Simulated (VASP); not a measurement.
Wanted: the native input for a VASP 6.6.1 run.

* Task: single point
* Functional: PBEsol
* Potentials or basis: VASP PAW PBE potentials, release 64 (Ca_sv)
* Cutoff: 520 eV
* k mesh: 10 × 10 × 10
* Occupations: gaussian, width 0.1 eV
* Spin: no spin polarisation
* Dipole correction: no
* Further INCAR settings: ALGO = Fast; EDIFF = 1e-06; NBANDS = 17

The structure of Ca lies in POSCAR:

```
Ca
1.0
    4.4140708773      0.0000000000      0.0000000000
    0.0000000000      4.4140708773      0.0000000000
    0.0000000000      0.0000000000      4.1415508383
Ca
2
Direct
    0.0000000000      0.0000000000      0.5000000000
    0.5000000000      0.5000000000      0.0000000000
```

This cell differs from its parent crystal: biaxial strain in the a-b plane: +2.0 %, then relaxed in part.

These files were run (other wordings do the same):

INCAR

```
PREC = Accurate ; ENCUT = 520
EDIFF = 1E-6 ; ISMEAR = 0
SIGMA = 0.1 ; LREAL = False
LASPH = True ; NELM = 80
ALGO = Fast ; ISIF = 2
LWAVE = False ; LCHARG = False
GGA = PS ; NBANDS = 17
```

KPOINTS

```
regular mesh
0
Gamma
  10 10 10
```

Potentials or basis: VASP PAW PBE potentials, release 64 (Ca_sv).

The run is started by

```sh
$ cat potpaw_PBE.64/Ca_sv/POTCAR > POTCAR
$ mpirun -np 1 vasp_std > vasp.out
```

It gave:

```json
{
  "Pressure": "0.0 GPa",
  "Band gap on the k mesh": "zero (bands 10 and 11 overlap by 0.44 eV)"
}
```

Caveat: the cell differs from its parent crystal (biaxial strain in the a-b plane: +2.0 %, then relaxed in part); the PAW data sets were made with another functional, which shifts forces and pressure a little.

Run time: 88 s on 1 thread of Intel(R) Xeon(R) 6975P-C (Granite Rapids), with other jobs on the host, peak memory 0.29 GiB.
